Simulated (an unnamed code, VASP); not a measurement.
**Two plane-wave programs on InSe**

```
In Se
1.0
     2.01325    1.16235    8.49590
    -2.01325    1.16235    8.49590
     0.00000   -2.32470    8.49590
In Se
2 2
Cartesian
  0.0000 0.0000 22.6484
  0.0000 0.0000 0.0000
  0.0000 0.0000 4.3813
  0.0000 0.0000 9.7745
```

Alike in both runs: task single point; functional RPBE; dispersion D3(BJ); k mesh 8 × 8 × 8; occupations fermi-dirac, width 0.05 eV; no spin polarisation.

|  | VASP | unnamed code |
| --- | --- | --- |
| version | VASP 6.6.1 | unnamed code |
| potentials or method | VASP PAW PBE potentials, release 64 (In_d, Se) | unnamed-code PAW |
| plane-wave cutoff (eV) | 520 | 420 |
| valence electrons in the cell | 38 | 58 |

```csv
,VASP,unnamed code,unnamed code less VASP
gap on the k mesh at the Fermi level (eV),0.51,0.52,+0.014
least direct gap on the mesh (eV),0.51,0.52,+0.014
pressure (GPa),-5.2,-5.3,-0.05
"traceless stress, the component that is largest in VASP (GPa)",0.55,0.55,-0.001
rms of the force components (eV/Å),0.124,0.120,-0.0041
```

VASP's potentials were made for PBE, not for RPBE. Atom by atom the forces differ by 0.009 eV/Å (rms over components). VASP's potentials hold 38 valence electrons a cell and the unnamed code's 58, so a difference there can come from the potentials and not from the codes.

How long it took:

|  | VASP | unnamed code |
| --- | --- | --- |
| wall time | not given | 18 s |
| run on | 1 core | 2 threads |
| processor | AMD EPYC 9R45 (Zen 5) | Intel Xeon at 2.5 GHz (Skylake/Cascade Lake) |
| launch command | `mpirun -np 1 vasp_std > vasp.out` | `dft run input.yaml --threads 2 --pin off --max-ram 5120MiB --backend cpu --events-out ev --progress --plain --runs-dir out` |

Each run was timed once on a shared host, so it is rough. A run may also have computed things that aren't shown. The unnamed code was a development build. These times show the scale of the cost.
